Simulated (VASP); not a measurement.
# Ru (P6_3/mmc) in VASP: a series of runs

Ru is run at these levels: r2SCAN; tasks: single point.

Program: VASP 6.6.1. These are calculated values, not measurements. Logs are shortened: lines on timing, memory, paths and dates and some standing lists are left out, and cuts for length are marked.

## 1. The cell of the first run

The structure is hexagonal, space group P6_3/mmc (No. 194). Conventional cell: a = 2.706 Å, b = 2.706 Å, c = 4.258 Å, α = 90.00°, β = 90.00°, γ = 120.00°. Ru (site symmetry -6m2) has 12 Ru at 2.64 to 2.71 Å within 3.5 Å.

## 2. Single point, r2SCAN

POSCAR

```
Ru
1.0
    2.7059477279      0.0000000000      0.0000000000
   -1.3529738639      2.3434194737      0.0000000000
    0.0000000000      0.0000000000      4.2579056513
Ru
2
Direct
    0.3333333333      0.6666666667      0.2500000000
    0.6666666667      0.3333333333      0.7500000000
```

INCAR.step1

```
  PREC = Accurate
  ENCUT = 620
  ISMEAR = -1
  SIGMA = 0.3
  LREAL = False
  LASPH = True
  NELM = 120
  NBANDS = 23
  GGA = PE
  ALGO = Normal
  EDIFF = 1E-5
  LWAVE = True
  LCHARG = False
  GGA_COMPAT = False
```

INCAR.step2

```
  PREC = Accurate
  ENCUT = 620
  EDIFF = 1E-6
  ISMEAR = -1
  SIGMA = 0.3
  LREAL = False
  LASPH = True
  NELM = 120
  ALGO = Normal
  ISIF = 2
  LWAVE = False
  LCHARG = False
  METAGGA = R2SCAN
  LMIXTAU = True
  NBANDS = 23
  ISTART = 1
  GGA_COMPAT = False
```

KPOINTS

```
Automatic mesh
0
Gamma
  13 13 8
```

Potentials or basis: VASP PAW PBE potentials, release 64 (Ru_sv).

Run with:

```sh
> cat potpaw_PBE.64/Ru_sv/POTCAR > POTCAR
> cp INCAR.step1 INCAR
> mpirun -np 1 vasp_std > vasp.out
> cp INCAR.step2 INCAR
> mpirun -np 1 vasp_std > vasp.out
```

OUTCAR:

```text
PREC = Accurate
   ENCUT = 620
   EDIFF = 1E-6
   ISMEAR = -1
   LREAL = False
   LASPH = True
   NELM = 120
   ISIF = 2
   METAGGA = R2SCAN
   ISTART = 1

 ion  position               nearest neighbor table
   1  0.333  0.667  0.250-   2 2.64   2 2.64   2 2.64   2 2.64   2 2.64   2 2.64
   2  0.667  0.333  0.750-   1 2.64   1 2.64   1 2.64   1 2.64   1 2.64   1 2.64

  LATTYP: Found a hexagonal cell.
 ALAT       =     2.7059477279
 C/A-ratio  =     1.5735358105

  Lattice vectors:

 A1 = (   2.7059477279,   0.0000000000,   0.0000000000)
 A2 = (  -1.3529738639,   2.3434194737,   0.0000000000)
 A3 = (   0.0000000000,   0.0000000000,   4.2579056513)

Analysis of symmetry for initial positions (statically):
=====================================================================
 Subroutine PRICEL returns:
 Original cell was already a primitive cell.

 Routine SETGRP: Setting up the symmetry group for a
 hexagonal supercell.

 Subroutine GETGRP returns: Found 24 space group operations
 (whereof 12 operations were pure point group operations)
 out of a pool of 24 trial point group operations.

The static configuration has the point symmetry D_3d.
 The point group associated with its full space group is D_6h.

Analysis of symmetry for dynamics (positions and initial velocities):
=====================================================================
 Subroutine PRICEL returns:
 Original cell was already a primitive cell.

 Routine SETGRP: Setting up the symmetry group for a
 hexagonal supercell.

 Subroutine GETGRP returns: Found 24 space group operations
 (whereof 12 operations were pure point group operations)
 out of a pool of 24 trial point group operations.

The dynamic configuration has the point symmetry D_3d.
 The point group associated with its full space group is D_6h.

 Subroutine INISYM returns: Found 24 space group operations
 (whereof 12 operations are pure point group operations),
 and found     1 'primitive' translations

----------------------------------------------------------------------------------------

                                     Primitive cell

  volume of cell :      27.0001

  direct lattice vectors                    reciprocal lattice vectors
[... 79 lines left out ...]
   ISTART =      1    job   : 0-new  1-cont  2-samecut
   ICHARG =      0    charge: 1-file 2-atom 10-const
   ISPIN  =      1    spin polarized calculation?
   LNONCOLLINEAR =      F non collinear calculations
   LSORBIT =      F    spin-orbit coupling
   LASPH  =      T    aspherical Exc in radial PAW
   ENCUT  =  620.0 eV  45.57 Ry    6.75 a.u.   5.49  5.49  8.64*2*pi/ulx,y,z
   NELM   =    120;   NELMIN=  2; NELMDL=  0     # of ELM steps
   EDIFF  = 0.1E-05   stopping-criterion for ELM
   LREAL  =      F    real-space projection
   EDIFFG = 0.1E-04   stopping-criterion for IOM
   NSW    =      0    number of steps for IOM
   IBRION =     -1    ionic relax: 0-MD 1-quasi-New 2-CG
   NFREE  =      0    steps in history (QN), initial steepest desc. (CG)
   ISIF   =      2    stress and relaxation
   ISYM   =      2    0-nonsym 1-usesym 2-fastsym
   POTIM  = 0.5000    time-step for ionic-motion
   TEBEG  =    0.0;   TEEND  =   0.0 temperature during run
   PSTRESS=    0.0 pullay stress
   NELECT =      32.0000    total number of electrons
   NUPDOWN=      -1.0000    fix difference up-down
   EMIN   =  10.00;   EMAX   =-10.00  energy-range for DOS
   EFERMI =   0.00;   METHOD = LEGACY
   ISMEAR =    -1;   SIGMA  =   0.30  broadening in eV -4-tet -1-fermi 0-gaus
   EFERMI_NEDOS =   21; number of points for ismear=-14 and -15
   IALGO  =     38    algorithm
   IMIX   =      4    mixing-type and parameters
     AMIX     =   0.40;   BMIX     =  1.00
     AMIX_MAG =   1.60;   BMIX_MAG =  1.00
  volume/ion in A,a.u.               =      13.50        91.10
  Fermi-wavevector in a.u.,A,eV,Ry     =   1.732486  3.273923 40.837979  3.001507
  Thomas-Fermi vector in A             =   2.806653
   LORBIT       =      0    0 simple, 1 ext, 2 COOP (PROOUT), +10 PAW based schemes
   METAGGA = R2SCAN    functional components
   LHFCALC =     F    Hartree Fock is set to
   AEXX    =    0.0000 exact exchange contribution
   IVDW    =     0    specifies the selected vdW correction
   LEPSILON=     F    determine dielectric tensor
   LRPA    =     F    only Hartree local field effects (RPA)
 non-spin polarized calculation
  energy-cutoff  :      620.00
  volume of cell :       27.00
 maximum number of plane-waves:       972
 NGX is ok and might be reduce to    24

 number of electron      31.9999996 magnetization

 Free energy of the ion-electron system (eV)
  ---------------------------------------------------
  ext. energy  EPLUGINS =         0.00000000
  ---------------------------------------------------
  free energy    TOTEN  =       -51.18756113 eV

  energy without entropy =      -50.66202000  energy(sigma->0) =      -50.92479057

 E-fermi :  15.1848     XC(G=0): -15.5727

 val. band max:       15.1605199702   @ k =   0.1538   0.0769   0.3750
 cond. band min:      15.2165039684   @ k =   0.0769   0.0000   0.3750
 fundamental gap:      0.0559839982
 Fermi energy:        15.1848148389

 k-point     1 :       0.0000    0.0000    0.0000
  band No.  band energies     occupation
      1     -60.1623      2.00000
      2     -59.9265      2.00000
      3     -29.9296      2.00000
      4     -28.9045      2.00000
      5     -28.9045      2.00000
      6     -28.7133      2.00000
[... 613 lines left out ...]
     22      31.5297      0.00000
     23      34.0674      0.00000

 [... further k-points ...]

------------------------ aborting loop because EDIFF is reached ----------------------------------------

  FORCE on cell =-STRESS in cart. coord.  units (eV):
  Direction    XX          YY          ZZ          XY          YZ          ZX
  --------------------------------------------------------------------------------------
  -------------------------------------------------------------------------------------
  Total        0.2973453      0.2973453      0.6023035      0.0000000      0.0000000      0.0000000
  in kB       17.6443735     17.6443735     35.7404917      0.0000000      0.0000000      0.0000000
  external PRESSURE =      23.6764129 kB  Pullay stress =       0.0000000 kB

 VOLUME and BASIS-vectors are now :
 -----------------------------------------------------------------------------
  energy-cutoff  :      620.00
  volume of cell :       27.00
      direct lattice vectors                 reciprocal lattice vectors
     2.705947728  0.000000000  0.000000000     0.369556289  0.213363423  0.000000000
    -1.352973864  2.343419474  0.000000000     0.000000000  0.426726846  0.000000000
     0.000000000  0.000000000  4.257905651     0.000000000  0.000000000  0.234857247

 POSITION                                       TOTAL-FORCE (eV/Angst)
 -----------------------------------------------------------------------------------
     -0.00000      1.56228      1.06448        -0.000000      0.000000      0.000000
      1.35297      0.78114      3.19343         0.000000     -0.000000      0.000000
 -----------------------------------------------------------------------------------
    total drift:                               -0.000000      0.000000     -0.000000

  FREE ENERGIE OF THE ION-ELECTRON SYSTEM (eV)
  ---------------------------------------------------
  free  energy   TOTEN  =       -51.1875611338 eV

  energy  without entropy=      -50.6620199995  energy(sigma->0) =      -50.92479057
```

OUTCAR.step1:

```text
PREC = Accurate
   ENCUT = 620
   ISMEAR = -1
   LREAL = False
   LASPH = True
[... 848 lines left out ...]
     -0.00000      1.56228      1.06448         0.000000     -0.000000      0.000000
      1.35297      0.78114      3.19343        -0.000000      0.000000      0.000000
 -----------------------------------------------------------------------------------
    total drift:                               -0.000000      0.000000     -0.000000

  FREE ENERGIE OF THE ION-ELECTRON SYSTEM (eV)
  ---------------------------------------------------
  free  energy   TOTEN  =       -18.8062133259 eV

  energy  without entropy=      -18.2538937671  energy(sigma->0) =      -18.53005355
```

OSZICAR.step1:

```text
N       E                     dE             d eps       ncg     rms          rms(c)
DAV:   1     0.478030695960E+03    0.47803E+03   -0.23309E+04  4838   0.185E+03
DAV:   2    -0.617909412168E+01   -0.48421E+03   -0.46569E+03  5544   0.581E+02
DAV:   3    -0.199235164911E+02   -0.13744E+02   -0.13522E+02  5559   0.110E+02
DAV:   4    -0.200451162000E+02   -0.12160E+00   -0.12153E+00  5544   0.112E+01
DAV:   5    -0.200469238459E+02   -0.18076E-02   -0.18076E-02  5698   0.132E+00    0.266E+01
DAV:   6    -0.188627202546E+02    0.11842E+01   -0.28016E+00  5222   0.167E+01    0.540E+00
DAV:   7    -0.188109991019E+02    0.51721E-01   -0.14080E-01  5796   0.320E+00    0.122E+00
DAV:   8    -0.188061091124E+02    0.48900E-02   -0.78341E-03  5110   0.107E+00    0.113E-01
DAV:   9    -0.188061995746E+02   -0.90462E-04   -0.15082E-04  6020   0.138E-01    0.300E-02
DAV:  10    -0.188062152089E+02   -0.15634E-04   -0.14857E-05  4046   0.342E-02    0.436E-03
DAV:  11    -0.188062133259E+02    0.18830E-05   -0.16975E-06  3094   0.145E-02
   1 F= -.18806213E+02 E0= -.18530054E+02  d E =-.552320E+00
```

It took 3.7 min on 1 thread of AMD EPYC 7R13 (Zen 3), shared host; peak memory 0.17 GiB.

Results:

| Property | Result |
| --- | --- |
| Free energy | -51.1876 eV |
| Pressure | 2.4 GPa |
| Band gap on the k mesh | zero (bands 16 and 17 overlap by 3.25 eV) |

Stress tensor (GPa, compression positive):
```
1.76 0.00 0.00
0.00 1.76 0.00
0.00 0.00 3.57
```

Caveat: so wide a smearing shifts energies and pressures; the PAW data sets were made with another functional, which shifts forces and pressure a little.

## 3. Single point, r2SCAN

POSCAR is that of step 2.

INCAR.step1

```
PREC = Accurate
ENCUT = 620
ISMEAR = -1
SIGMA = 0.1
LREAL = False
LASPH = True
NELM = 120
NBANDS = 23
GGA = PE
ALGO = Normal
EDIFF = 1E-5
LWAVE = True
LCHARG = False
GGA_COMPAT = False
```

INCAR.step2

```
PREC = Accurate
ENCUT = 620
EDIFF = 1E-6
ISMEAR = -1
SIGMA = 0.1
LREAL = False
LASPH = True
NELM = 120
ALGO = Normal
ISIF = 2
LWAVE = False
LCHARG = True
METAGGA = R2SCAN
LMIXTAU = True
LELF = True
LVHAR = True
NBANDS = 23
ISTART = 1
GGA_COMPAT = False
```

KPOINTS is that of step 2.

Potentials or basis: VASP PAW PBE potentials, release 64 (Ru_sv).

Run with:

```sh
> cat potpaw_PBE.64/Ru_sv/POTCAR > POTCAR
> cp INCAR.step1 INCAR
> mpirun -np 1 vasp_std > vasp.out
> cp INCAR.step2 INCAR
> mpirun -np 1 vasp_std > vasp.out
```

OUTCAR:

```text
PREC = Accurate
   ENCUT = 620
   EDIFF = 1E-6
   ISMEAR = -1
   LREAL = False
   LASPH = True
   NELM = 120
   ISIF = 2
   METAGGA = R2SCAN
   ISTART = 1

 ion  position               nearest neighbor table
   1  0.333  0.667  0.250-   2 2.64   2 2.64   2 2.64   2 2.64   2 2.64   2 2.64
   2  0.667  0.333  0.750-   1 2.64   1 2.64   1 2.64   1 2.64   1 2.64   1 2.64

  LATTYP: Found a hexagonal cell.
 ALAT       =     2.7059477279
 C/A-ratio  =     1.5735358105

[... 813 lines left out ...]
 [... further k-points ...]

------------------------ aborting loop because EDIFF is reached ----------------------------------------

  FORCE on cell =-STRESS in cart. coord.  units (eV):
  Direction    XX          YY          ZZ          XY          YZ          ZX
  --------------------------------------------------------------------------------------
  -------------------------------------------------------------------------------------
  Total        0.0210165      0.0210165      0.0225533      0.0000000     -0.0000000      0.0000000
  in kB        1.2471126      1.2471126      1.3383033      0.0000000     -0.0000000      0.0000000
  external PRESSURE =       1.2775095 kB  Pullay stress =       0.0000000 kB

 VOLUME and BASIS-vectors are now :
 -----------------------------------------------------------------------------
  energy-cutoff  :      620.00
  volume of cell :       27.00
      direct lattice vectors                 reciprocal lattice vectors
     2.705947728  0.000000000  0.000000000     0.369556289  0.213363423  0.000000000
    -1.352973864  2.343419474  0.000000000     0.000000000  0.426726846  0.000000000
     0.000000000  0.000000000  4.257905651     0.000000000  0.000000000  0.234857247

 POSITION                                       TOTAL-FORCE (eV/Angst)
 -----------------------------------------------------------------------------------
     -0.00000      1.56228      1.06448         0.000000     -0.000000      0.000000
      1.35297      0.78114      3.19343        -0.000000      0.000000      0.000000
 -----------------------------------------------------------------------------------
    total drift:                               -0.000000      0.000000     -0.000000

  FREE ENERGIE OF THE ION-ELECTRON SYSTEM (eV)
  ---------------------------------------------------
  free  energy   TOTEN  =       -50.9666507334 eV

  energy  without entropy=      -50.9149123367  energy(sigma->0) =      -50.94078154
```

OUTCAR.step1:

```text
PREC = Accurate
   ENCUT = 620
   ISMEAR = -1
   LREAL = False
   LASPH = True
[... 848 lines left out ...]
     -0.00000      1.56228      1.06448         0.000000     -0.000000      0.000000
      1.35297      0.78114      3.19343        -0.000000      0.000000      0.000000
 -----------------------------------------------------------------------------------
    total drift:                               -0.000000      0.000000     -0.000000

  FREE ENERGIE OF THE ION-ELECTRON SYSTEM (eV)
  ---------------------------------------------------
  free  energy   TOTEN  =       -18.5745109922 eV

  energy  without entropy=      -18.5203611689  energy(sigma->0) =      -18.54743608
```

OSZICAR.step1:

```text
N       E                     dE             d eps       ncg     rms          rms(c)
DAV:   1     0.478129689005E+03    0.47813E+03   -0.23309E+04  4838   0.185E+03
DAV:   2    -0.599080119907E+01   -0.48412E+03   -0.46537E+03  5544   0.581E+02
DAV:   3    -0.197268842956E+02   -0.13736E+02   -0.13523E+02  5559   0.110E+02
DAV:   4    -0.198481785366E+02   -0.12129E+00   -0.12122E+00  5544   0.112E+01
DAV:   5    -0.198499831944E+02   -0.18047E-02   -0.18046E-02  5698   0.132E+00    0.266E+01
DAV:   6    -0.186325600810E+02    0.12174E+01   -0.28719E+00  5222   0.169E+01    0.521E+00
DAV:   7    -0.185794168416E+02    0.53143E-01   -0.14409E-01  5789   0.324E+00    0.115E+00
DAV:   8    -0.185743946797E+02    0.50222E-02   -0.76475E-03  5117   0.105E+00    0.124E-01
DAV:   9    -0.185744969482E+02   -0.10227E-03   -0.17453E-04  6786   0.148E-01    0.303E-02
DAV:  10    -0.185745116184E+02   -0.14670E-04   -0.13650E-05  3994   0.324E-02    0.343E-03
DAV:  11    -0.185745109922E+02    0.62617E-06   -0.91820E-07  3101   0.110E-02
   1 F= -.18574511E+02 E0= -.18547436E+02  d E =-.541498E-01
```

Wall time 78 s (1 thread of Intel Xeon 6975P-C (Granite Rapids), shared host); peak memory 0.2 GiB.

Results:

| Property | Result |
| --- | --- |
| Free energy | -50.9667 eV |
| Pressure | 0.1 GPa |
| Band gap on the k mesh | zero (bands 16 and 17 overlap by 3.25 eV) |

Caveat: the PAW data sets were made with another functional, which shifts forces and pressure a little.

(Continued in part 2 of 3.)

The gap in the log of VASP goes by the Fermi energy; the results here count the filled bands.